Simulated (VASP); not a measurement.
# InAs in VASP: a series of runs

InAs is run at these levels: PBE+D3(BJ); tasks: single point.

Everything below comes from runs of VASP 6.6.1. Logs are shortened: lines on timing, memory, paths and dates and some standing lists are left out, and cuts for length are marked.

## Step 1: The cell of the first run

The cell holds a slab with vacuum, 2 atoms: a = 4.286 Å, b = 4.286 Å, c = 28.000 Å, α = 90.00°, β = 90.00°, γ = 120.00°.

## Step 2: Single point, PBE+D3(BJ)

INCAR reads:

```
ALGO = Normal
DIPOL = 0.5 0.5 0.500
EDIFF = 1E-6
ENCUT = 400
GGA = PE
GGA_COMPAT = F
IDIPOL = 3
ISIF = 2
ISMEAR = 0
IVDW = 12
LASPH = T
LCHARG = T
LDIPOL = T
LELF = T
LREAL = F
LVACPOTAV = T
LVHAR = T
LWAVE = F
NBANDS = 16
NELM = 120
NELMDL = -8
PREC = Accurate
SIGMA = 0.01
```

KPOINTS reads:

```
k-points
0
Gamma
  9 9 1
```

POSCAR reads:

```
InAs
1.0
    4.2860000000      0.0000000000      0.0000000000
   -2.1430000000      3.7117848806      0.0000000000
    0.0000000000      0.0000000000     28.0000000000
In As
1 1
Direct
    0.3333333333      0.6666666667      0.5076785714
    0.6666666667      0.3333333333      0.4923214286
```

Potentials or basis: VASP PAW PBE potentials, release 64 (In_d, As).

On the command line:

```console
$ cat potpaw_PBE.64/In_d/POTCAR potpaw_PBE.64/As/POTCAR > POTCAR
$ mpirun -np 1 vasp_std > vasp.out
```

OUTCAR:

```text
EDIFF = 1E-6
   ENCUT = 400
   GGA = PE
   ISIF = 2
   ISMEAR = 0
   IVDW = 12
   LASPH = T
   LREAL = F
   NELM = 120
   NELMDL = -8
   PREC = Accurate
 IVDW          = 12

 ion  position               nearest neighbor table
   1  0.333  0.667  0.508-   2 2.51   2 2.51   2 2.51
   2  0.667  0.333  0.492-   1 2.51   1 2.51   1 2.51

  LATTYP: Found a hexagonal cell.
 ALAT       =     4.2860000000
 C/A-ratio  =     6.5328978068

  Lattice vectors:

 A1 = (   4.2860000000,   0.0000000000,   0.0000000000)
 A2 = (  -2.1430000000,   3.7117848806,   0.0000000000)
 A3 = (   0.0000000000,   0.0000000000,  28.0000000000)

Analysis of symmetry for initial positions (statically):
=====================================================================
 Subroutine PRICEL returns:
 Original cell was already a primitive cell.

 Routine SETGRP: Setting up the symmetry group for a
 hexagonal supercell.

 Subroutine GETGRP returns: Found  6 space group operations
 (whereof  6 operations were pure point group operations)
 out of a pool of 24 trial point group operations.

The static configuration has the point symmetry C_3v.

Analysis of symmetry for dynamics (positions and initial velocities):
=====================================================================
 Subroutine PRICEL returns:
 Original cell was already a primitive cell.

 Routine SETGRP: Setting up the symmetry group for a
 hexagonal supercell.

 Subroutine GETGRP returns: Found  6 space group operations
 (whereof  6 operations were pure point group operations)
 out of a pool of 24 trial point group operations.

The dynamic configuration has the point symmetry C_3v.

 Subroutine INISYM returns: Found  6 space group operations
 (whereof  6 operations are pure point group operations),
 and found     1 'primitive' translations

----------------------------------------------------------------------------------------

                                     Primitive cell

  volume of cell :     445.4439

  direct lattice vectors                    reciprocal lattice vectors
     4.286000000  0.000000000  0.000000000     0.233317779  0.134706082  0.000000000
    -2.143000000  3.711784881  0.000000000     0.000000000  0.269412165  0.000000000
     0.000000000  0.000000000 28.000000000     0.000000000  0.000000000  0.035714286

  length of vectors
     4.286000000  4.286000000 28.000000000     0.269412165  0.269412165  0.035714286

  position of ions in fractional coordinates (direct lattice)
     0.333333333  0.666666667  0.507678571
     0.666666667  0.333333333  0.492321429

  ion indices of the primitive-cell ions
   primitive index   ion index
                 1           1
                 2           2

----------------------------------------------------------------------------------------

 KPOINTS: k-points

Automatic generation of k-mesh.
 Grid dimensions read from file:
 generate k-points for:    9    9    1

 Generating k-lattice:

  Cartesian coordinates                     Fractional coordinates (reciprocal lattice)
     0.025924198  0.014967342  0.000000000     0.111111111  0.000000000  0.000000000
     0.000000000  0.029934685  0.000000000     0.000000000  0.111111111  0.000000000
     0.000000000  0.000000000  0.035714286     0.000000000  0.000000000  1.000000000

  Length of vectors
     0.029934685  0.029934685  0.035714286

  Shift w.r.t. Gamma in fractional coordinates (k-lattice)
     0.000000000  0.000000000  0.000000000

 Subroutine IBZKPT returns following result:
 ===========================================

 Found     12 irreducible k-points:

 Following reciprocal coordinates:
            Coordinates               Weight
  0.000000  0.000000  0.000000      1.000000
  0.111111 -0.000000  0.000000      6.000000
  0.222222  0.000000  0.000000      6.000000
  0.333333  0.000000  0.000000      6.000000
  0.444444  0.000000  0.000000      6.000000
  0.111111  0.111111  0.000000      6.000000
  0.222222  0.111111  0.000000     12.000000
  0.333333  0.111111  0.000000     12.000000
  0.444444  0.111111  0.000000      6.000000
  0.222222  0.222222  0.000000      6.000000
  0.333333  0.222222  0.000000     12.000000
  0.333333  0.333333  0.000000      2.000000
   k-points           NKPTS =     12   k-points in BZ     NKDIM =     12   number of bands    NBANDS=     16
   number of dos      NEDOS =    301   number of ions     NIONS =      2
   total plane-waves  NPLWV = 150528
   dimension x,y,z NGX =    28 NGY =   28 NGZ =  192
   dimension x,y,z NGXF=    56 NGYF=   56 NGZF=  384
   ions per type =               1   1
   NGX,Y,Z   is equivalent  to a cutoff of  10.86, 10.86, 11.40 a.u.
   NGXF,Y,Z  is equivalent  to a cutoff of  21.72, 21.72, 22.80 a.u.
 SYSTEM =  unknown system
   PREC   = accura    normal or accurate (medium, high low for compatibility)
   ISTART =      0    job   : 0-new  1-cont  2-samecut
   ICHARG =      2    charge: 1-file 2-atom 10-const
   ISPIN  =      1    spin polarized calculation?
   LNONCOLLINEAR =      F non collinear calculations
   LSORBIT =      F    spin-orbit coupling
   LASPH  =      T    aspherical Exc in radial PAW
   ENCUT  =  400.0 eV  29.40 Ry    5.42 a.u.   6.99  6.99 45.66*2*pi/ulx,y,z
   NELM   =    120;   NELMIN=  2; NELMDL= -8     # of ELM steps
   EDIFF  = 0.1E-05   stopping-criterion for ELM
   LREAL  =      F    real-space projection
   EDIFFG = 0.1E-04   stopping-criterion for IOM
   NSW    =      0    number of steps for IOM
   IBRION =     -1    ionic relax: 0-MD 1-quasi-New 2-CG
   NFREE  =      0    steps in history (QN), initial steepest desc. (CG)
   ISIF   =      2    stress and relaxation
   ISYM   =      2    0-nonsym 1-usesym 2-fastsym
   POTIM  = 0.5000    time-step for ionic-motion
   TEBEG  =    0.0;   TEEND  =   0.0 temperature during run
   PSTRESS=    0.0 pullay stress
   NELECT =      18.0000    total number of electrons
   NUPDOWN=      -1.0000    fix difference up-down
   EMIN   =  10.00;   EMAX   =-10.00  energy-range for DOS
   EFERMI =   0.00;   METHOD = LEGACY
   ISMEAR =     0;   SIGMA  =   0.01  broadening in eV -4-tet -1-fermi 0-gaus
   EFERMI_NEDOS =   21; number of points for ismear=-14 and -15
   IALGO  =     38    algorithm
   IMIX   =      4    mixing-type and parameters
     AMIX     =   0.40;   BMIX     =  1.00
     AMIX_MAG =   1.60;   BMIX_MAG =  1.00
  volume/ion in A,a.u.               =     222.72      1503.00
  Fermi-wavevector in a.u.,A,eV,Ry     =   0.561782  1.061614  4.293989  0.315599
  Thomas-Fermi vector in A             =   1.598225
   LORBIT       =      0    0 simple, 1 ext, 2 COOP (PROOUT), +10 PAW based schemes
   GGA     = PE    functional components
   LHFCALC =     F    Hartree Fock is set to
   AEXX    =    0.0000 exact exchange contribution
   IVDW    =    12    specifies the selected vdW correction
   LEPSILON=     F    determine dielectric tensor
   LRPA    =     F    only Hartree local field effects (RPA)
 non-spin polarized calculation
 Gauss-broadening in eV      SIGMA  =   0.01
  energy-cutoff  :      400.00
  volume of cell :      445.44
 maximum number of plane-waves:      8149
 NGX is ok and might be reduce to    28
   NGX = 13   NGY = 13   NGZ = 91

 dipolmoment           0.000000      0.000000      0.000003 electrons x Angstroem

 number of electron      17.9999986 magnetization

 dipolmoment           0.000000      0.000000     -0.057486 electrons x Angstroem

 Free energy of the ion-electron system (eV)
  ---------------------------------------------------
  ext. energy  EPLUGINS =         0.00000000
  ---------------------------------------------------
  free energy    TOTEN  =        -6.82319579 eV

  energy without entropy =       -6.82319579  energy(sigma->0) =       -6.82319579

 E-fermi :  -3.7811     XC(G=0):  -1.5749

 val. band max:       -3.8806774687   @ k =   0.3333   0.3333   0.0000
 cond. band min:      -3.3698425333   @ k =   0.0000   0.0000   0.0000
 fundamental gap:      0.5108349354
 Fermi energy:        -3.7811003137

 k-point     1 :       0.0000    0.0000    0.0000
  band No.  band energies     occupation
      1     -18.2682      2.00000
      2     -18.1309      2.00000
      3     -18.1309      2.00000
      4     -18.0212      2.00000
      5     -18.0212      2.00000
      6     -14.6203      2.00000
[... 8 lines left out ...]
     15       1.0682      0.00000
     16       1.4758      0.00000

 k-point     2 :       0.1111   -0.0000    0.0000
  band No.  band energies     occupation
      1     -18.2663      2.00000
      2     -18.1313      2.00000
      3     -18.1233      2.00000
      4     -18.0237      2.00000
      5     -18.0204      2.00000
      6     -14.5228      2.00000
[... 8 lines left out ...]
     15       1.4400      0.00000
     16       1.5284      0.00000

 k-point     3 :       0.2222    0.0000    0.0000
  band No.  band energies     occupation
      1     -18.2663      2.00000
      2     -18.1278      2.00000
      3     -18.1052      2.00000
      4     -18.0299      2.00000
      5     -18.0172      2.00000
      6     -14.2452      2.00000
[... 8 lines left out ...]
     15       1.8050      0.00000
     16       2.2817      0.00000

 k-point     4 :       0.3333    0.0000    0.0000
  band No.  band energies     occupation
      1     -18.2738      2.00000
      2     -18.1179      2.00000
      3     -18.0875      2.00000
      4     -18.0363      2.00000
      5     -18.0103      2.00000
      6     -13.8511      2.00000
[... 8 lines left out ...]
     15       2.8312      0.00000
     16       2.9114      0.00000
[... 96 lines left out ...]
 k-point    10 :       0.2222    0.2222    0.0000
  band No.  band energies     occupation
      1     -18.2663      2.00000
      2     -18.1226      2.00000
      3     -18.0820      2.00000
      4     -18.0365      2.00000
      5     -18.0106      2.00000
      6     -13.6456      2.00000
[... 8 lines left out ...]
     15       2.6043      0.00000
     16       2.8996      0.00000

 k-point    11 :       0.3333    0.2222    0.0000
  band No.  band energies     occupation
      1     -18.2658      2.00000
      2     -18.1172      2.00000
      3     -18.0792      2.00000
      4     -18.0375      2.00000
      5     -18.0091      2.00000
      6     -13.3628      2.00000
[... 8 lines left out ...]
     15       3.4697      0.00000
     16       3.6594      0.00000

 k-point    12 :       0.3333    0.3333    0.0000
  band No.  band energies     occupation
      1     -18.2609      2.00000
      2     -18.1176      2.00000
      3     -18.0795      2.00000
      4     -18.0366      2.00000
      5     -18.0113      2.00000
      6     -13.2554      2.00000
[... 8 lines left out ...]
     15       3.6213      0.00000
     16       3.7514      0.00000

------------------------ aborting loop because EDIFF is reached ----------------------------------------

 Edisp (eV)   -0.27518

 E8    (eV) :    -0.1357

  FORCE on cell =-STRESS in cart. coord.  units (eV):
  Direction    XX          YY          ZZ          XY          YZ          ZX
  --------------------------------------------------------------------------------------
  -------------------------------------------------------------------------------------
  Total       1.66050     1.66050     0.17245    -0.00000    -0.00000     0.00000
  in kB       5.97252     5.97252     0.62025    -0.00000    -0.00000     0.00000
  external pressure =        4.19 kB  Pullay stress =        0.00 kB

 VOLUME and BASIS-vectors are now :
 -----------------------------------------------------------------------------
  energy-cutoff  :      400.00
  volume of cell :      445.44
      direct lattice vectors                 reciprocal lattice vectors
     4.286000000  0.000000000  0.000000000     0.233317779  0.134706082  0.000000000
    -2.143000000  3.711784881  0.000000000     0.000000000  0.269412165  0.000000000
     0.000000000  0.000000000 28.000000000     0.000000000  0.000000000  0.035714286

 POSITION                                       TOTAL-FORCE (eV/Angst)
 -----------------------------------------------------------------------------------
     -0.00000      2.47452     14.21500        -0.000000      0.000000      0.447572
      2.14300      1.23726     13.78500         0.000000     -0.000000     -0.447572
 -----------------------------------------------------------------------------------
    total drift:                                0.000000      0.000000     -0.000707

  FREE ENERGIE OF THE ION-ELECTRON SYSTEM (eV)
  ---------------------------------------------------
  free  energy   TOTEN  =        -7.0983773377 eV

  energy  without entropy=       -7.0983773377  energy(sigma->0) =       -7.09837734

 vacuum level on the upper side and lower side of the slab         0.810         1.464
```

Wall time 71 s (1 thread of Intel Xeon 6975P-C (Granite Rapids), shared host); peak memory 0.4 GiB.

Results:

```yaml
Free_energy: -7.0984 eV
Largest_force: 0.448 eV/Å
Band_gap_on_the_k_mesh: 0.51 eV (least direct gap 0.78 eV)
Dispersion_energy_per_atom: -0.138 eV
```

Forces on the atoms (eV/Å):
```
In   0.000  0.000  0.448
As   0.000  0.000 -0.448
```

Caveat: spin-orbit coupling is left out, which moves the levels of the heavy elements.

## Step 3: Single point, PBE+D3(BJ)

INCAR reads:

```
SYSTEM = InAs
PREC = Accurate
ENCUT = 400
EDIFF = 1E-6
ISMEAR = 0
SIGMA = 0.01
LREAL = .False.
LASPH = .True.
NELM = 120
ALGO = Normal
ISIF = 2
LWAVE = .False.
LCHARG = .True.
LDIPOL = .True.
IDIPOL = 3
DIPOL = 0.5 0.5 0.500
GGA = PE
IVDW = 12
LELF = .True.
LVHAR = .True.
LVACPOTAV = .True.
NBANDS = 16
GGA_COMPAT = .False.
NELMDL = -8
```

KPOINTS reads:

```
regular mesh
0
Gamma
  9 9 1
  0 0 0
```

POSCAR reads:

```
InAs
1.0
    4.2860000000      0.0000000000      0.0000000000
   -2.1430000000      3.7117848806      0.0000000000
    0.0000000000      0.0000000000     28.0000000000
In As
1 1
Direct
    0.3333333333      0.6666666667      0.5128035714
    0.6666666667      0.3333333333      0.4871964286
```

Potentials or basis: VASP PAW PBE potentials, release 64 (In_d, As).

On the command line:

```console
$ cat potpaw_PBE.64/In_d/POTCAR potpaw_PBE.64/As/POTCAR > POTCAR
$ mpirun -np 1 vasp_std > vasp.out
```

Wall time 62 s (1 thread of Intel Xeon 6975P-C (Granite Rapids), shared host); peak memory 0.4 GiB.

Results (log left out):

```yaml
Free_energy: -7.1732 eV
Largest_force: 0.035 eV/Å
Band_gap_on_the_k_mesh: 0.98 eV
Dispersion_energy_per_atom: -0.137 eV
```

Forces on the atoms (eV/Å):
```
In   0.000  0.000 -0.035
As   0.000  0.000  0.035
```

Levels at points of the mesh, in eV from the valence-band top:
| k point | band 7 | band 8 | band 9 | band 10 | band 11 | band 12 |
| --- | --- | --- | --- | --- | --- | --- |
| (0.00, 0.00, 0.00) | -2.50 | 0.00 | 0.00 | 0.98 | 2.98 | 4.43 |

Caveat: spin-orbit coupling is left out, which moves the levels of the heavy elements.
